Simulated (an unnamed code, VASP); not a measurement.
# ZnSe: VASP beside the unnamed code

INCAR

```
SYSTEM = ZnSe
ALGO = Normal
EDIFF = 1E-7
ENCUT = 520
ISIF = 2
ISMEAR = 0
LASPH = .TRUE.
LCHARG = .TRUE.
LELF = .TRUE.
LREAL = .FALSE.
LVHAR = .TRUE.
LWAVE = .FALSE.
NBANDS = 16
NELM = 80
PREC = Accurate
SIGMA = 0.05
```

Contents of KPOINTS:

```
k-points
0
G
  10 10 10
  0 0 0
```

File POSCAR:

```
ZnSe
1.0
    0.0000000000      3.0100032112      2.8329441988
    2.8329441988      0.0000000000      2.8329441988
    2.8329441988      3.0100032112      0.0000000000
Zn Se
1 1
Direct
    0.0000000000      0.0000000000      0.0000000000
    0.7500000000      0.7500000000      0.7500000000
```

Input for the unnamed code:

```yaml
crystal:
  lattice:
    - [0.0, 3.0100032112, 2.8329441988]
    - [2.8329441988, 0.0, 2.8329441988]
    - [2.8329441988, 3.0100032112, 0.0]
  atoms:
    - { symbol: Zn, position: [0.0, 0.0, 0.0] }
    - { symbol: Se, position: [0.75, 0.75, 0.75] }
basis:
  ecutwfc: 520.0
kpoints:
  mp_grid: { grid: [10, 10, 10] }
hamiltonian:
  xc: lda
  pseudopotentials: { kind: paw, paw: { folder: soft_1 } }
scf:
  occupations: { method: gaussian, width: 0.05 }
output:
  forces: true
  stress: true
  eigenvalues: true
```

Alike in both runs: task single point; functional LDA; k mesh 10 × 10 × 10; occupations gaussian, width 0.05 eV; no spin polarisation.

```csv
,VASP,unnamed code
version,VASP 6.6.1,unnamed code
potentials or method,"VASP PAW LDA potentials, release 64 (Zn, Se), cutoff 520 eV","scalar-relativistic, plane waves, PAW"
valence electrons in the cell,18,28
```

|  | VASP | unnamed code | unnamed code less VASP |
| --- | --- | --- | --- |
| gap on the k mesh at the Fermi level (eV) | 0.74 | 0.70 | -0.036 |
| least direct gap on the mesh (eV) | 0.74 | 0.70 | -0.036 |
| pressure (GPa) | -6.1 | -6.3 | -0.24 |
| traceless stress, the component that is largest in VASP (GPa) | -1.77 | -1.78 | -0.010 |

LDA's correlation is that of Perdew and Zunger in VASP and of Perdew and Wang (1992) in the unnamed code. VASP's potentials hold 18 valence electrons a cell and the unnamed code's 28, so a difference there can come from the potentials and not from the codes.

How long it took:

|  | VASP | unnamed code |
| --- | --- | --- |
| wall time | not given | 8.8 s |
| run on | 1 core | 1 thread |
| processor | Intel Xeon 6975P-C (Granite Rapids) | Intel Xeon 6975P-C (Granite Rapids) |
| launch command | `mpirun -np 1 vasp_std > vasp.out` | `dft run input.yaml --threads 1 --pin off --max-ram 2048MiB --backend cpu --events-out ev --progress --plain --runs-dir out` |

Each run was timed once on a shared host, so it is rough. A run may also have computed things that aren't shown. The unnamed code was a development build. These times show the scale of the cost.
